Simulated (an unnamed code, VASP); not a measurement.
Two plane-wave programs on BaTiO3

```
CELL_PARAMETERS angstrom
4.01914 0.00000 0.00000
0.00000 2.84211 2.84212
0.00000 -2.84211 2.84212
ATOMIC_POSITIONS crystal
Ba 0.00000 0.00341 0.00341
Ti 0.50000 0.50341 0.50341
O 0.50000 0.00341 0.50341
O 0.50000 0.50341 0.00341
O 0.00000 0.50341 0.50341
```

Alike in both runs: functional PBE; k mesh 8 × 8 × 8; occupations gaussian, width 0.02 eV; no spin polarisation.

The unnamed code relaxed the structure, and its values are those at the end. VASP's run is a single point on that final structure, the one shown.

```csv
,VASP,unnamed code
version,VASP 6.6.1,unnamed code
potentials or method,"VASP PAW PBE potentials, release 64 (Ba_sv, Ti_sv, O)","scalar-relativistic, plane waves, PAW"
plane-wave cutoff (eV),600,420
valence electrons in the cell,40,40
```

|  | VASP | unnamed code | unnamed code less VASP |
| --- | --- | --- | --- |
| gap on the k mesh at the Fermi level (eV) | 1.72 | 1.78 | +0.064 |
| least direct gap on the mesh (eV) | 1.88 | 1.90 | +0.025 |
| pressure (GPa) | 1.6 | 0.0 | -1.55 |

Spin-orbit coupling is off throughout.

How long it took:

|  | unnamed code | VASP |
| --- | --- | --- |
| wall time | 30 s | not given |
| run on | 4 threads | 1 core |
| processor | AMD EPYC 7R43 (Zen 3) | virtual AMD Turin |
| launch command | `dft run input.yaml --threads 4 --pin off --max-ram 8192MiB --backend cpu --events-out ev --progress --plain --runs-dir out` | `mpirun -np 1 vasp_std > vasp.out` |

Each run was timed once on a host shared with other jobs, which can slow it. The unnamed code's time covers its whole relaxation, of 7 steps. The unnamed code was a development build.
